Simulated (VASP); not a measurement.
# Cr (Im-3m) in VASP: a series of runs

The runs below take Cr through single point, with PBE.

Everything below comes from runs of VASP 6.6.1. Logs are shortened: lines on timing, memory, paths and dates and some standing lists are left out, and cuts for length are marked.

### Step 1. The cell of the first run

The structure is cubic, space group Im-3m (No. 229). The conventional cell has a = 2.849 Å, b = 2.849 Å, c = 2.849 Å, α = 90.00°, β = 90.00°, γ = 90.00°. Within 3.3 Å of Cr (site symmetry m-3m) lie 14 Cr at 2.47 to 2.85 Å.

### Step 2. Single point, PBE

Contents of INCAR:

```
SYSTEM = Cr
ALGO = Normal
EDIFF = 1E-6
ENCUT = 500
GGA = PE
GGA_COMPAT = .False.
ISIF = 2
ISMEAR = 0
LASPH = .True.
LCHARG = .False.
LREAL = .False.
LWAVE = .False.
NBANDS = 12
NELM = 120
PREC = Accurate
SIGMA = 1.0
```

Contents of KPOINTS:

```
k-points
0
Gamma
  15 15 15
  0 0 0
```

Contents of POSCAR:

```
Cr
1.0
   -1.4243177237      1.4243177237      1.4243177237
    1.4243177237     -1.4243177237      1.4243177237
    1.4243177237      1.4243177237     -1.4243177237
Cr
1
Direct
    0.0000000000      0.0000000000      0.0000000000
```

Potentials or basis: VASP PAW PBE potentials, release 64 (Cr_pv).

Command:

```console
> cat potpaw_PBE.64/Cr_pv/POTCAR > POTCAR
> mpirun -np 1 vasp_std > vasp.out
```

OUTCAR:

```text
SYSTEM = Cr
   EDIFF = 1E-6
   ENCUT = 500
   GGA = PE
   ISIF = 2
   ISMEAR = 0
   LASPH = .True.
   LREAL = .False.
   NELM = 120
   PREC = Accurate

 ion  position               nearest neighbor table
   1  0.000  0.000  0.000-

  LATTYP: Found a body centered cubic cell.
 ALAT       =     2.8486354474

  Lattice vectors:

 A1 = (  -1.4243177237,   1.4243177237,   1.4243177237)
 A2 = (   1.4243177237,  -1.4243177237,   1.4243177237)
 A3 = (   1.4243177237,   1.4243177237,  -1.4243177237)

Analysis of symmetry for initial positions (statically):
=====================================================================
 Subroutine PRICEL returns:
 Original cell was already a primitive cell.

 Routine SETGRP: Setting up the symmetry group for a
 body centered cubic supercell.

 Subroutine GETGRP returns: Found 48 space group operations
 (whereof 48 operations were pure point group operations)
 out of a pool of 48 trial point group operations.

The static configuration has the point symmetry O_h .

Analysis of symmetry for dynamics (positions and initial velocities):
=====================================================================
 Subroutine PRICEL returns:
 Original cell was already a primitive cell.

 Routine SETGRP: Setting up the symmetry group for a
 body centered cubic supercell.

 Subroutine GETGRP returns: Found 48 space group operations
 (whereof 48 operations were pure point group operations)
 out of a pool of 48 trial point group operations.

The dynamic configuration has the point symmetry O_h .

 Subroutine INISYM returns: Found 48 space group operations
 (whereof 48 operations are pure point group operations),
 and found     1 'primitive' translations

----------------------------------------------------------------------------------------

                                     Primitive cell

  volume of cell :      11.5579

  direct lattice vectors                    reciprocal lattice vectors
    -1.424317724  1.424317724  1.424317724     0.000000000  0.351045270  0.351045270
     1.424317724 -1.424317724  1.424317724     0.351045270  0.000000000  0.351045270
     1.424317724  1.424317724 -1.424317724     0.351045270  0.351045270  0.000000000

  length of vectors
     2.466990664  2.466990664  2.466990664     0.496452982  0.496452982  0.496452982

  position of ions in fractional coordinates (direct lattice)
     0.000000000  0.000000000  0.000000000

  ion indices of the primitive-cell ions
   primitive index   ion index
                 1           1

----------------------------------------------------------------------------------------

 KPOINTS: k-points

Automatic generation of k-mesh.
 Grid dimensions read from file:
 generate k-points for:   15   15   15

 Generating k-lattice:

  Cartesian coordinates                     Fractional coordinates (reciprocal lattice)
     0.000000000  0.023403018  0.023403018     0.066666667  0.000000000  0.000000000
     0.023403018  0.000000000  0.023403018     0.000000000  0.066666667  0.000000000
     0.023403018  0.023403018  0.000000000     0.000000000  0.000000000  0.066666667

  Length of vectors
     0.033096865  0.033096865  0.033096865

  Shift w.r.t. Gamma in fractional coordinates (k-lattice)
     0.000000000  0.000000000  0.000000000

 Subroutine IBZKPT returns following result:
 ===========================================

 Found    120 irreducible k-points:

 Following reciprocal coordinates:
            Coordinates               Weight
  0.000000  0.000000  0.000000      1.000000
  0.066667  0.000000  0.000000     12.000000
  0.133333  0.000000  0.000000     12.000000
  0.200000  0.000000  0.000000     12.000000
  0.266667  0.000000  0.000000     12.000000
  0.333333  0.000000  0.000000     12.000000
[... 16 lines left out ...]
  0.333333  0.200000 -0.000000     48.000000
  0.400000  0.200000  0.000000     24.000000
 [... further k-points ...]
   k-points           NKPTS =    120   k-points in BZ     NKDIM =    120   number of bands    NBANDS=     12
   number of dos      NEDOS =    301   number of ions     NIONS =      1
   total plane-waves  NPLWV =   5832
   dimension x,y,z NGX =    18 NGY =   18 NGZ =   18
   dimension x,y,z NGXF=    36 NGYF=   36 NGZF=   36
   ions per type =               1
   NGX,Y,Z   is equivalent  to a cutoff of  12.13, 12.13, 12.13 a.u.
   NGXF,Y,Z  is equivalent  to a cutoff of  24.26, 24.26, 24.26 a.u.
 SYSTEM =  Cr
   PREC   = accura    normal or accurate (medium, high low for compatibility)
   ISTART =      0    job   : 0-new  1-cont  2-samecut
   ICHARG =      2    charge: 1-file 2-atom 10-const
   ISPIN  =      1    spin polarized calculation?
   LNONCOLLINEAR =      F non collinear calculations
   LSORBIT =      F    spin-orbit coupling
   LASPH  =      T    aspherical Exc in radial PAW
   ENCUT  =  500.0 eV  36.75 Ry    6.06 a.u.   4.50  4.50  4.50*2*pi/ulx,y,z
   NELM   =    120;   NELMIN=  2; NELMDL= -5     # of ELM steps
   EDIFF  = 0.1E-05   stopping-criterion for ELM
   LREAL  =      F    real-space projection
[... 7 lines left out ...]
   TEBEG  =    0.0;   TEEND  =   0.0 temperature during run
   PSTRESS=    0.0 pullay stress
   NELECT =      12.0000    total number of electrons
   NUPDOWN=      -1.0000    fix difference up-down
   EMIN   =  10.00;   EMAX   =-10.00  energy-range for DOS
   EFERMI =   0.00;   METHOD = LEGACY
   ISMEAR =     0;   SIGMA  =   1.00  broadening in eV -4-tet -1-fermi 0-gaus
   EFERMI_NEDOS =   21; number of points for ismear=-14 and -15
   IALGO  =     38    algorithm
   IMIX   =      4    mixing-type and parameters
     AMIX     =   0.40;   BMIX     =  1.00
     AMIX_MAG =   1.60;   BMIX_MAG =  1.00
  volume/ion in A,a.u.               =      11.56        78.00
  Fermi-wavevector in a.u.,A,eV,Ry     =   1.657709  3.132616 37.388811  2.748000
  Thomas-Fermi vector in A             =   2.745415
   LORBIT       =      0    0 simple, 1 ext, 2 COOP (PROOUT), +10 PAW based schemes
   GGA     = PE    functional components
   LHFCALC =     F    Hartree Fock is set to
   AEXX    =    0.0000 exact exchange contribution
   IVDW    =     0    specifies the selected vdW correction
   LEPSILON=     F    determine dielectric tensor
   LRPA    =     F    only Hartree local field effects (RPA)
 non-spin polarized calculation
 Gauss-broadening in eV      SIGMA  =   1.00
  energy-cutoff  :      500.00
  volume of cell :       11.56
 maximum number of plane-waves:       321
 NGX is ok and might be reduce to    18

 number of electron      11.9999993 magnetization

 Free energy of the ion-electron system (eV)
  ---------------------------------------------------
  ext. energy  EPLUGINS =         0.00000000
  ---------------------------------------------------
  free energy    TOTEN  =        -9.74288989 eV

  energy without entropy =       -9.19074221  energy(sigma->0) =       -9.46681605

 E-fermi :  10.8946     XC(G=0): -13.6596

 val. band max:       10.8711894847   @ k =  -0.2000   0.2000   0.1333
 cond. band min:      10.9039587331   @ k =  -0.3333   0.3333   0.2667
 fundamental gap:      0.0327692484
 Fermi energy:        10.8946144472

 k-point     1 :       0.0000    0.0000    0.0000
  band No.  band energies     occupation
      1     -31.6438      2.00000
      2     -31.6438      2.00000
      3     -31.6438      2.00000
      4       3.1141      2.00000
      5      10.1391      1.71468
      6      10.1391      1.71468
      7      10.1391      1.71468
      8      12.1996      0.06495
      9      12.1996      0.06495
     10      18.2296      0.00000
     11      33.2544      0.00000
     12      33.2544      0.00000

 k-point     2 :       0.0667    0.0000    0.0000
  band No.  band energies     occupation
      1     -31.6854      2.00000
      2     -31.6565      2.00000
      3     -31.6441      2.00000
      4       3.3093      2.00000
      5      10.0631      1.76040
      6      10.1257      1.72317
      7      10.2717      1.62167
      8      12.1150      0.08437
      9      12.2050      0.06385
     10      18.2295      0.00000
     11      32.8025      0.00000
     12      33.1965      0.00000

 k-point     3 :       0.1333    0.0000    0.0000
  band No.  band energies     occupation
      1     -31.8019      2.00000
      2     -31.6924      2.00000
      3     -31.6447      2.00000
      4       3.8708      2.00000
      5       9.8531      1.85923
      6      10.0559      1.76440
      7      10.6568      1.26333
      8      11.9403      0.13919
      9      12.2245      0.06000
     10      18.2295      0.00000
     11      31.5252      0.00000
     12      32.8239      0.00000

 k-point     4 :       0.2000    0.0000    0.0000
  band No.  band energies     occupation
      1     -31.9713      2.00000
      2     -31.7449      2.00000
      3     -31.6458      2.00000
      4       4.7148      2.00000
      5       9.5564      1.94159
      6       9.9007      1.84018
      7      11.2557      0.60959
      8      11.8425      0.18009
      9      12.2650      0.05262
     10      18.2293      0.00000
     11      29.5745      0.00000
     12      31.8965      0.00000

 k-point     5 :       0.2667    0.0000    0.0000
  band No.  band energies     occupation
      1     -32.1623      2.00000
      2     -31.8049      2.00000
      3     -31.6471      2.00000
      4       5.6507      2.00000
      5       9.2321      1.98128
      6       9.8091      1.87526
      7      11.8950      0.15715
      8      11.9990      0.11833
      9      12.3296      0.04241
     10      18.2289      0.00000
     11      27.2078      0.00000
     12      30.6563      0.00000

 k-point     6 :       0.3333    0.0000    0.0000
  band No.  band energies     occupation
      1     -32.3415      2.00000
      2     -31.8618      2.00000
      3     -31.6484      2.00000
      4       6.3336      2.00000
      5       8.9368      1.99437
      6      10.1500      1.70765
      7      12.0361      0.10646
      8      12.4109      0.03201
      9      12.7805      0.00765
     10      18.2280      0.00000
     11      24.7535      0.00000
     12      29.4788      0.00000

 k-point     7 :       0.4000    0.0000    0.0000
  band No.  band energies     occupation
      1     -32.4792      2.00000
      2     -31.9059      2.00000
      3     -31.6493      2.00000
      4       6.5683      2.00000
      5       8.7152      1.99795
      6      11.0385      0.83873
      7      12.1768      0.06980
      8      12.4888      0.02417
      9      13.4540      0.00030
     10      18.2264      0.00000
     11      22.5654      0.00000
     12      28.5923      0.00000

 k-point     8 :       0.4667    0.0000    0.0000
  band No.  band energies     occupation
      1     -32.5538      2.00000
      2     -31.9299      2.00000
      3     -31.6499      2.00000
      4       6.5836      2.00000
      5       8.5969      1.99884
      6      11.9111      0.15056
      7      12.2304      0.05888
      8      12.5372      0.02018
      9      13.8522      0.00003
     10      18.2237      0.00000
     11      21.1492      0.00000
     12      28.1202      0.00000
[... 166 lines left out ...]
 k-point    20 :       0.4000    0.1333    0.0000
  band No.  band energies     occupation
      1     -32.5036      2.00000
      2     -31.9811      2.00000
      3     -31.7018      2.00000
      4       7.0175      2.00000
      5       8.6601      1.99842
      6      10.5472      1.37684
      7      12.1258      0.08165
      8      12.8558      0.00554
      9      15.2974      0.00000
     10      18.2238      0.00000
     11      21.1376      0.00000
     12      26.7960      0.00000

 k-point    21 :       0.2000    0.2000    0.0000
  band No.  band energies     occupation
      1     -32.3081      2.00000
      2     -31.8891      2.00000
      3     -31.7153      2.00000
      4       6.9160      2.00000
      5       8.9273      1.99460
      6       9.3057      1.97537
      7      11.7631      0.21937
      8      12.5872      0.01668
      9      13.6278      0.00011
     10      18.2283      0.00000
     11      26.1008      0.00000
     12      26.8706      0.00000

 k-point    22 :       0.2667    0.2000   -0.0000
  band No.  band energies     occupation
      1     -32.3877      2.00000
      2     -31.9721      2.00000
      3     -31.7275      2.00000
      4       7.4103      2.00000
      5       8.7352      1.99774
      6       9.4415      1.96012
      7      11.9209      0.14667
      8      12.6670      0.01219
      9      14.8074      0.00000
     10      18.2275      0.00000
     11      23.9681      0.00000
     12      25.7187      0.00000

 k-point    23 :       0.3333    0.2000   -0.0000
  band No.  band energies     occupation
      1     -32.4342      2.00000
      2     -32.0380      2.00000
      3     -31.7334      2.00000
      4       7.4923      2.00000
      5       8.6867      1.99821
      6       9.7420      1.89691
      7      12.0885      0.09134
      8      12.7451      0.00887
      9      16.0351      0.00000
     10      18.2256      0.00000
     11      21.8750      0.00000
     12      25.1078      0.00000

 k-point    24 :       0.4000    0.2000    0.0000
  band No.  band energies     occupation
      1     -32.4490      2.00000
      2     -32.0631      2.00000
      3     -31.7352      2.00000
      4       7.4736      2.00000
      5       8.6779      1.99828
      6       9.8903      1.84449
      7      12.1508      0.07565
      8      12.7960      0.00717
      9      16.7334      0.00000
     10      18.2228      0.00000
     11      20.8570      0.00000
     12      24.8926      0.00000

 [... further k-points ...]

------------------------ aborting loop because EDIFF is reached ----------------------------------------

  FORCE on cell =-STRESS in cart. coord.  units (eV):
  Direction    XX          YY          ZZ          XY          YZ          ZX
  --------------------------------------------------------------------------------------
  -------------------------------------------------------------------------------------
  Total        0.2672360      0.2672360      0.2672360      0.0000000      0.0000000     -0.0000000
  in kB       37.0445951     37.0445951     37.0445951      0.0000000      0.0000000     -0.0000000
  external PRESSURE =      37.0445951 kB  Pullay stress =       0.0000000 kB

 VOLUME and BASIS-vectors are now :
 -----------------------------------------------------------------------------
  energy-cutoff  :      500.00
  volume of cell :       11.56
      direct lattice vectors                 reciprocal lattice vectors
    -1.424317724  1.424317724  1.424317724     0.000000000  0.351045270  0.351045270
     1.424317724 -1.424317724  1.424317724     0.351045270  0.000000000  0.351045270
     1.424317724  1.424317724 -1.424317724     0.351045270  0.351045270  0.000000000

 POSITION                                       TOTAL-FORCE (eV/Angst)
 -----------------------------------------------------------------------------------
      0.00000      0.00000      0.00000        -0.000000      0.000000     -0.000000
 -----------------------------------------------------------------------------------
    total drift:                                0.000000     -0.000000      0.000000

  FREE ENERGIE OF THE ION-ELECTRON SYSTEM (eV)
  ---------------------------------------------------
  free  energy   TOTEN  =        -9.7428898859 eV

  energy  without entropy=       -9.1907422079  energy(sigma->0) =       -9.46681605
```

Wall time 11 s (1 thread of Intel Xeon 8481C, shared host); peak memory 0.13 GiB.

What came out:

- Free energy: -9.7429 eV
- Pressure: 3.7 GPa
- Band gap on the k mesh: zero (bands 6 and 7 overlap by 3.24 eV)

Caveat: the cell stands under pressure; so wide a smearing shifts energies and pressures; an empty level that is flat over the whole mesh can mark a ghost state of the potentials, or a narrow d or f band; the run has no spin polarisation. Spin polarisation is off, so any magnetic state and its effect on volume and gap are missing.

### Step 3. Single point, PBE (10.17 Å³/atom)

This run uses another cell than the first one, of 10.17 Å³/atom.

Contents of INCAR:

```
SYSTEM = Cr
PREC = Accurate ; ENCUT = 500
EDIFF = 1E-6 ; ISMEAR = -1
SIGMA = 0.1 ; LREAL = .FALSE.
LASPH = .TRUE. ; NELM = 120
ALGO = Normal ; ISIF = 2
LWAVE = .FALSE. ; LCHARG = .FALSE.
GGA = PE ; NBANDS = 12
GGA_COMPAT = .FALSE.
```

Contents of KPOINTS:

```
Automatic mesh
0
G
  25 25 25
  0 0 0
```

Contents of POSCAR:

```
Cr
1.0
   -1.3649008489      1.3649008489      1.3649008489
    1.3649008489     -1.3649008489      1.3649008489
    1.3649008489      1.3649008489     -1.3649008489
Cr
1
Direct
    0.0000000000      0.0000000000      0.0000000000
```

Potentials or basis: VASP PAW PBE potentials, release 64 (Cr_pv).

Command:

```console
> cat potpaw_PBE.64/Cr_pv/POTCAR > POTCAR
> mpirun -np 1 vasp_std > vasp.out
```

Wall time 42 s (1 thread of Intel Xeon 8481C, shared host); peak memory 0.16 GiB.

Results (log left out):

```
Free energy            : -9.3645 eV
Pressure               : 42.3 GPa
Band gap on the k mesh : zero (bands 6 and 7 overlap by 3.95 eV)
```

Levels at points of the mesh, in eV from the Fermi level:
```tsv
k point	band 2	band 3	band 4	band 5	band 6	band 7	band 8	band 9	band 10	band 11
(0.00, 0.00, 0.00)	-42.55	-42.55	-8.30	-1.11	-1.11	-1.11	1.31	1.31	7.18	23.26
```

Caveat: the cell stands under pressure; the run has no spin polarisation. Spin polarisation is off, so any magnetic state and its effect on volume and gap are missing.

The gap in the log of VASP goes by the Fermi energy; the results here count the filled bands.